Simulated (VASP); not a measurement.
# Zr3Si2 (R-3m) in VASP: single point with PBE

Aim: the single point of Zr3Si2 with PBE.

All numbers are computed with VASP 6.6.1; they aren't measurements. Logs are shortened: lines on timing, memory, paths and dates and some standing lists are left out, and cuts for length are marked.

## Step 1: The cell of the first run

Symmetry: R-3m, No. 166, trigonal system. Conventional cell: a = 3.743 Å, b = 3.743 Å, c = 26.049 Å, α = 90.00°, β = 90.00°, γ = 120.00°. Zr (site symmetry -3m) has 6 Si at 2.69 Å within 3.5 Å. Zr (site symmetry 3m) has 3 Si at 2.64 Å and 3 Zr at 3.27 Å within 3.5 Å. Si (site symmetry 3m) has 6 Zr at 2.64 to 2.69 Å within 3.5 Å.

## Step 2: Single point, PBE

Input file INCAR:

```
SYSTEM = Zr3Si2
ALGO = Normal ; EDIFF = 1E-6
ENCUT = 500 ; GGA = PE
GGA_COMPAT = .False. ; ISIF = 2
ISMEAR = 0 ; KPAR = 8
LASPH = .True. ; LCHARG = .False.
LREAL = .False. ; LWAVE = .False.
NBANDS = 30 ; NELM = 120
PREC = Accurate ; SIGMA = 0.1
```

Input file KPOINTS:

```
k-points
0
Gamma
  6 6 6
  0 0 0
```

Input file POSCAR:

```
Zr3Si2
1.0
    1.8715925550      1.0805644654      8.6828411426
   -1.8715925550      1.0805644654      8.6828411426
    0.0000000000     -2.1611289309      8.6828411426
Zr Si
3 2
Direct
    0.0000000000      0.0000000000      0.0000000000
    0.2138475900      0.2138475900      0.2138475900
    0.7861524100      0.7861524100      0.7861524100
    0.3946015564      0.3946015564      0.3946015564
    0.6053984436      0.6053984436      0.6053984436
```

Potentials or basis: VASP PAW PBE potentials, release 64 (Zr_sv, Si).

Command:

```bash
$ cat potpaw_PBE.64/Zr_sv/POTCAR potpaw_PBE.64/Si/POTCAR > POTCAR
$ mpirun -np 8 vasp_std > vasp.out
```

OUTCAR:

```text
SYSTEM = Zr3Si2
   EDIFF = 1E-6
   ENCUT = 500
   GGA = PE
   ISIF = 2
   ISMEAR = 0
   LASPH = .True.
   LREAL = .False.
   NELM = 120
   PREC = Accurate

 ion  position               nearest neighbor table
   1  0.000  0.000  0.000-   5 2.69   4 2.69   5 2.69   5 2.69   4 2.69   4 2.69   2 3.79   3 3.79
                             2 3.79   3 3.79   2 3.79   3 3.79
   2  0.214  0.214  0.214-   5 2.64   5 2.64   5 2.64   3 3.27   3 3.27   3 3.27   1 3.79   1 3.79
                             1 3.79
   3  0.786  0.786  0.786-   4 2.64   4 2.64   4 2.64   2 3.27   2 3.27   2 3.27   1 3.79   1 3.79
                             1 3.79
   4  0.395  0.395  0.395-   3 2.64   3 2.64   3 2.64   1 2.69   1 2.69   1 2.69
   5  0.605  0.605  0.605-   2 2.64   2 2.64   2 2.64   1 2.69   1 2.69   1 2.69

  LATTYP: Found a trigonal (rhomboedric) cell.
 ALAT       =     8.9477487986
 COS(alpha) =     0.9124965760

  Lattice vectors:

 A1 = (   1.8715925550,   1.0805644654,   8.6828411426)
 A2 = (  -1.8715925550,   1.0805644654,   8.6828411426)
 A3 = (   0.0000000000,  -2.1611289309,   8.6828411426)

Analysis of symmetry for initial positions (statically):
=====================================================================
 Subroutine PRICEL returns:
 Original cell was already a primitive cell.

 Routine SETGRP: Setting up the symmetry group for a
 trigonal (rhombohedral) supercell.

 Subroutine GETGRP returns: Found 12 space group operations
 (whereof 12 operations were pure point group operations)
 out of a pool of 12 trial point group operations.

The static configuration has the point symmetry D_3d.

Analysis of symmetry for dynamics (positions and initial velocities):
=====================================================================
 Subroutine PRICEL returns:
 Original cell was already a primitive cell.

 Routine SETGRP: Setting up the symmetry group for a
 trigonal (rhombohedral) supercell.

 Subroutine GETGRP returns: Found 12 space group operations
 (whereof 12 operations were pure point group operations)
 out of a pool of 12 trial point group operations.

The dynamic configuration has the point symmetry D_3d.

 Subroutine INISYM returns: Found 12 space group operations
 (whereof 12 operations are pure point group operations),
 and found     1 'primitive' translations

----------------------------------------------------------------------------------------

                                     Primitive cell

  volume of cell :     105.3598

  direct lattice vectors                    reciprocal lattice vectors
     1.871592555  1.080564465  8.682841143     0.267152163  0.154240373  0.038389892
    -1.871592555  1.080564465  8.682841143    -0.267152163  0.154240373  0.038389892
     0.000000000 -2.161128931  8.682841143     0.000000000 -0.308480747  0.038389892

  length of vectors
     8.947748799  8.947748799  8.947748799     0.310860346  0.310860346  0.310860346

  position of ions in fractional coordinates (direct lattice)
     0.000000000  0.000000000  0.000000000
     0.213847590  0.213847590  0.213847590
     0.786152410  0.786152410  0.786152410
     0.394601556  0.394601556  0.394601556
     0.605398444  0.605398444  0.605398444

  ion indices of the primitive-cell ions
   primitive index   ion index
                 1           1
                 2           2
                 3           3
                 4           4
                 5           5

----------------------------------------------------------------------------------------

 KPOINTS: k-points

Automatic generation of k-mesh.
 Grid dimensions read from file:
 generate k-points for:    6    6    6

 Generating k-lattice:

  Cartesian coordinates                     Fractional coordinates (reciprocal lattice)
     0.044525361  0.025706729  0.006398315     0.166666667  0.000000000  0.000000000
    -0.044525361  0.025706729  0.006398315     0.000000000  0.166666667  0.000000000
     0.000000000 -0.051413458  0.006398315     0.000000000  0.000000000  0.166666667

  Length of vectors
     0.051810058  0.051810058  0.051810058

  Shift w.r.t. Gamma in fractional coordinates (k-lattice)
     0.000000000  0.000000000  0.000000000

 Subroutine IBZKPT returns following result:
 ===========================================

 Found     32 irreducible k-points:

 Following reciprocal coordinates:
            Coordinates               Weight
  0.000000  0.000000  0.000000      1.000000
  0.166667  0.000000  0.000000      6.000000
  0.333333  0.000000  0.000000      6.000000
  0.500000  0.000000  0.000000      3.000000
  0.166667  0.166667  0.000000      6.000000
  0.333333  0.166667  0.000000     12.000000
[... 16 lines left out ...]
  0.500000  0.500000  0.166667      6.000000
 -0.333333  0.500000  0.166667     12.000000
 [... further k-points ...]
   k-points           NKPTS =     32   k-points in BZ     NKDIM =     32   number of bands    NBANDS=     30
   number of dos      NEDOS =    301   number of ions     NIONS =      5
   total plane-waves  NPLWV = 343000
   dimension x,y,z NGX =    70 NGY =   70 NGZ =   70
   dimension x,y,z NGXF=   140 NGYF=  140 NGZF=  140
   ions per type =               3   2
   NGX,Y,Z   is equivalent  to a cutoff of  13.01, 13.01, 13.01 a.u.
   NGXF,Y,Z  is equivalent  to a cutoff of  26.01, 26.01, 26.01 a.u.
 SYSTEM =  Zr3Si2
   PREC   = accura    normal or accurate (medium, high low for compatibility)
   ISTART =      0    job   : 0-new  1-cont  2-samecut
   ICHARG =      2    charge: 1-file 2-atom 10-const
   ISPIN  =      1    spin polarized calculation?
   LNONCOLLINEAR =      F non collinear calculations
   LSORBIT =      F    spin-orbit coupling
   LASPH  =      T    aspherical Exc in radial PAW
   ENCUT  =  500.0 eV  36.75 Ry    6.06 a.u.  16.31 16.31 16.31*2*pi/ulx,y,z
   NELM   =    120;   NELMIN=  2; NELMDL= -5     # of ELM steps
   EDIFF  = 0.1E-05   stopping-criterion for ELM
   LREAL  =      F    real-space projection
   EDIFFG = 0.1E-04   stopping-criterion for IOM
   NSW    =      0    number of steps for IOM
   IBRION =     -1    ionic relax: 0-MD 1-quasi-New 2-CG
   NFREE  =      0    steps in history (QN), initial steepest desc. (CG)
   ISIF   =      2    stress and relaxation
   ISYM   =      2    0-nonsym 1-usesym 2-fastsym
   POTIM  = 0.5000    time-step for ionic-motion
   TEBEG  =    0.0;   TEEND  =   0.0 temperature during run
   PSTRESS=    0.0 pullay stress
   NELECT =      44.0000    total number of electrons
   NUPDOWN=      -1.0000    fix difference up-down
   EMIN   =  10.00;   EMAX   =-10.00  energy-range for DOS
   EFERMI =   0.00;   METHOD = LEGACY
   ISMEAR =     0;   SIGMA  =   0.10  broadening in eV -4-tet -1-fermi 0-gaus
   EFERMI_NEDOS =   21; number of points for ismear=-14 and -15
   IALGO  =     38    algorithm
   IMIX   =      4    mixing-type and parameters
     AMIX     =   0.40;   BMIX     =  1.00
     AMIX_MAG =   1.60;   BMIX_MAG =  1.00
  volume/ion in A,a.u.               =      21.07       142.20
  Fermi-wavevector in a.u.,A,eV,Ry     =   1.223679  2.312417 20.373218  1.497389
  Thomas-Fermi vector in A             =   2.358781
   LORBIT       =      0    0 simple, 1 ext, 2 COOP (PROOUT), +10 PAW based schemes
   GGA     = PE    functional components
   LHFCALC =     F    Hartree Fock is set to
   AEXX    =    0.0000 exact exchange contribution
   IVDW    =     0    specifies the selected vdW correction
   LEPSILON=     F    determine dielectric tensor
   LRPA    =     F    only Hartree local field effects (RPA)
 non-spin polarized calculation
 Gauss-broadening in eV      SIGMA  =   0.10
  energy-cutoff  :      500.00
  volume of cell :      105.36
 maximum number of plane-waves:      2708
 NGX is ok and might be reduce to    70
   NGX = 33   NGY = 33   NGZ = 33

 number of electron      44.0000000 magnetization

 Free energy of the ion-electron system (eV)
  ---------------------------------------------------
  ext. energy  EPLUGINS =         0.00000000
  ---------------------------------------------------
  free energy    TOTEN  =       -38.57289660 eV

  energy without entropy =      -38.55394625  energy(sigma->0) =      -38.56342142

 E-fermi :   7.8181     XC(G=0): -10.7355

 val. band max:        7.8062851642   @ k =   0.3333   0.1667   0.1667
 cond. band min:       7.8308561661   @ k =   0.5000   0.5000   0.3333
 fundamental gap:      0.0245710019
 Fermi energy:         7.8181351868

 k-point     1 :       0.0000    0.0000    0.0000
  band No.  band energies     occupation
      1     -40.7361      2.00000
      2     -40.6829      2.00000
      3     -40.6008      2.00000
      4     -18.9454      2.00000
      5     -18.7755      2.00000
      6     -18.7045      2.00000
[... 22 lines left out ...]
     29      10.6541      0.00000
     30      10.9112      0.00000

 k-point     2 :       0.1667    0.0000    0.0000
  band No.  band energies     occupation
      1     -40.7296      2.00000
      2     -40.6827      2.00000
      3     -40.5973      2.00000
      4     -18.9324      2.00000
      5     -18.8110      2.00000
      6     -18.7211      2.00000
[... 22 lines left out ...]
     29      10.7349      0.00000
     30      10.9466      0.00000

 k-point     3 :       0.3333    0.0000    0.0000
  band No.  band energies     occupation
      1     -40.7147      2.00000
      2     -40.6842      2.00000
      3     -40.5904      2.00000
      4     -18.9184      2.00000
      5     -18.8960      2.00000
      6     -18.7523      2.00000
[... 22 lines left out ...]
     29      11.2631      0.00000
     30      11.4302      0.00000

 k-point     4 :       0.5000    0.0000    0.0000
  band No.  band energies     occupation
      1     -40.7048      2.00000
      2     -40.6873      2.00000
      3     -40.5869      2.00000
      4     -18.9407      2.00000
      5     -18.9218      2.00000
      6     -18.7967      2.00000
[... 616 lines left out ...]
     29      11.4091      0.00000
     30      11.6026      0.00000

 k-point    23 :       0.5000    0.5000    0.1667
  band No.  band energies     occupation
      1     -40.7146      2.00000
      2     -40.6843      2.00000
      3     -40.5903      2.00000
      4     -18.9216      2.00000
      5     -18.8826      2.00000
      6     -18.7615      2.00000
[... 22 lines left out ...]
     29      11.3599      0.00000
     30      11.3922      0.00000

 k-point    24 :      -0.3333    0.5000    0.1667
  band No.  band energies     occupation
      1     -40.7048      2.00000
      2     -40.6873      2.00000
      3     -40.5869      2.00000
      4     -18.9177      2.00000
      5     -18.9025      2.00000
      6     -18.8101      2.00000
[... 22 lines left out ...]
     29      11.5121      0.00000
     30      11.6679      0.00000

 [... further k-points ...]

------------------------ aborting loop because EDIFF is reached ----------------------------------------

  FORCE on cell =-STRESS in cart. coord.  units (eV):
  Direction    XX          YY          ZZ          XY          YZ          ZX
  --------------------------------------------------------------------------------------
  -------------------------------------------------------------------------------------
  Total        0.0491459      0.0491459     -0.0610008      0.0000000      0.0000000      0.0000000
  in kB        0.7473485      0.7473485     -0.9276215      0.0000000      0.0000000      0.0000000
  external PRESSURE =       0.1890252 kB  Pullay stress =       0.0000000 kB

 VOLUME and BASIS-vectors are now :
 -----------------------------------------------------------------------------
  energy-cutoff  :      500.00
  volume of cell :      105.36
      direct lattice vectors                 reciprocal lattice vectors
     1.871592555  1.080564465  8.682841143     0.267152163  0.154240373  0.038389892
    -1.871592555  1.080564465  8.682841143    -0.267152163  0.154240373  0.038389892
     0.000000000 -2.161128931  8.682841143     0.000000000 -0.308480747  0.038389892

 POSITION                                       TOTAL-FORCE (eV/Angst)
 -----------------------------------------------------------------------------------
      0.00000      0.00000      0.00000         0.000000      0.000000      0.000000
      0.00000     -0.00000      5.57041         0.000000      0.000000     -0.011660
      0.00000     -0.00000     20.47811         0.000000     -0.000000      0.011660
      0.00000     -0.00000     10.27879         0.000000     -0.000000      0.004649
      0.00000     -0.00000     15.76974         0.000000      0.000000     -0.004649
 -----------------------------------------------------------------------------------
    total drift:                                0.000000     -0.000000      0.000000

  FREE ENERGIE OF THE ION-ELECTRON SYSTEM (eV)
  ---------------------------------------------------
  free  energy   TOTEN  =       -38.5728966021 eV

  energy  without entropy=      -38.5539462460  energy(sigma->0) =      -38.56342142
```

It took 2.7 min on 8 MPI ranks of Intel Xeon Platinum 8375C at 2.90GHz (Ice Lake), shared host; peak memory 0.68 GiB.

Results:

```yaml
Free_energy: -38.5729 eV
Pressure: 0.0 GPa
Largest_force: 0.012 eV/Å
Band_gap_on_the_k_mesh: zero (bands 22 and 23 overlap by 0.93 eV)
```

Forces on the atoms (eV/Å):
```
Zr   0.000  0.000  0.000
Zr   0.000  0.000 -0.012
Zr   0.000  0.000  0.012
Si   0.000  0.000  0.005
Si   0.000  0.000 -0.005
```

Stress tensor (GPa, compression positive):
```
 0.07  0.00  0.00
 0.00  0.07  0.00
 0.00  0.00 -0.09
```

The gap in the log of VASP goes by the Fermi energy; the results here count the filled bands.